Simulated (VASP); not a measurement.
Wanted: the native input for a VASP 6.6.1 run.

```yaml
Task: single point
Functional: PBEsol
Potentials_or_basis: VASP PAW PBE potentials, release 64 (K_sv, Ta_pv, Nb_sv, O)
Cutoff: 520 eV
k_mesh: 5 × 5 × 1
Occupations: fermi-dirac, width 0.05 eV
Spin: no spin polarisation
Dipole_correction: no
Further_INCAR_settings: LREAL = Auto; ALGO = Normal; EDIFF = 1e-06; NBANDS = 180
```

The structure of K4Ta3NbO12 (an interface model) lies in POSCAR:

```
K4Ta3NbO12
1.0
    3.9854390000      0.0000000000      0.0000000000
    0.0000000000      3.9854390000      0.0000000000
    0.0000000000      0.0000000000     31.8854987530
K Ta Nb O
8 6 2 24
Direct
    0.0000000000      0.0000000000      0.9996580000
    0.0000000000      0.0000000000      0.1249490000
    0.0000000000      0.0000000000      0.2499680000
    0.0000000000      0.0000000000      0.3749570000
    0.0000000000      0.0000000000      0.4999460000
    0.0000000000      0.0000000000      0.6249650000
    0.0000000000      0.0000000000      0.7502560000
    0.0000000000      0.0000000000      0.8749570000
    0.5000000000      0.5000000000      0.0624840000
    0.5000000000      0.5000000000      0.1874790000
    0.5000000000      0.5000000000      0.3124640000
    0.5000000000      0.5000000000      0.4374500000
    0.5000000000      0.5000000000      0.5624350000
    0.5000000000      0.5000000000      0.6874310000
    0.5000000000      0.5000000000      0.8124480000
    0.5000000000      0.5000000000      0.9374660000
    0.5000000000      0.5000000000      0.9999830000
    0.5000000000      0.5000000000      0.1249860000
    0.5000000000      0.5000000000      0.2499720000
    0.5000000000      0.5000000000      0.3749570000
    0.5000000000      0.5000000000      0.4999430000
    0.5000000000      0.5000000000      0.6249280000
    0.5000000000      0.5000000000      0.7499320000
    0.5000000000      0.5000000000      0.8749570000
    0.0000000000      0.5000000000      0.0624390000
    0.0000000000      0.5000000000      0.1874740000
    0.0000000000      0.5000000000      0.3124640000
    0.0000000000      0.5000000000      0.4374500000
    0.0000000000      0.5000000000      0.5624400000
    0.0000000000      0.5000000000      0.6874760000
    0.0000000000      0.5000000000      0.8124950000
    0.0000000000      0.5000000000      0.9374200000
    0.5000000000      0.0000000000      0.0624390000
    0.5000000000      0.0000000000      0.1874740000
    0.5000000000      0.0000000000      0.3124640000
    0.5000000000      0.0000000000      0.4374500000
    0.5000000000      0.0000000000      0.5624400000
    0.5000000000      0.0000000000      0.6874760000
    0.5000000000      0.0000000000      0.8124950000
    0.5000000000      0.0000000000      0.9374200000
```

One way to write it, as run:

INCAR

```
SYSTEM = K4Ta3NbO12
PREC = Accurate
ENCUT = 520
EDIFF = 1E-6
ISMEAR = -1
SIGMA = 0.05
LREAL = Auto
LASPH = .TRUE.
NELM = 120
ALGO = Normal
ISIF = 2
LWAVE = .FALSE.
LCHARG = .TRUE.
GGA = PS
LELF = .TRUE.
LVHAR = .TRUE.
NBANDS = 180
GGA_COMPAT = .FALSE.
```

KPOINTS

```
Automatic mesh
0
G
  5 5 1
  0 0 0
```

Potentials or basis: VASP PAW PBE potentials, release 64 (K_sv, Ta_pv, Nb_sv, O).

Command:

```console
$ cat potpaw_PBE.64/K_sv/POTCAR potpaw_PBE.64/Ta_pv/POTCAR potpaw_PBE.64/Nb_sv/POTCAR potpaw_PBE.64/O/POTCAR > POTCAR
$ mpirun -np 1 vasp_std > vasp.out
```

Results of the run:

```
Pressure               : 0.5 GPa
Largest force          : 0.091 eV/Å
Band gap on the k mesh : 1.62 eV (least direct gap 2.08 eV)
```

Caveat: the PAW data sets were made with another functional, which shifts forces and pressure a little; spin-orbit coupling is left out, which moves the levels of the heavy elements.

Run time: 39 min on 1 thread of Intel Xeon 8259CL (shared host), peak memory 0.72 GiB.
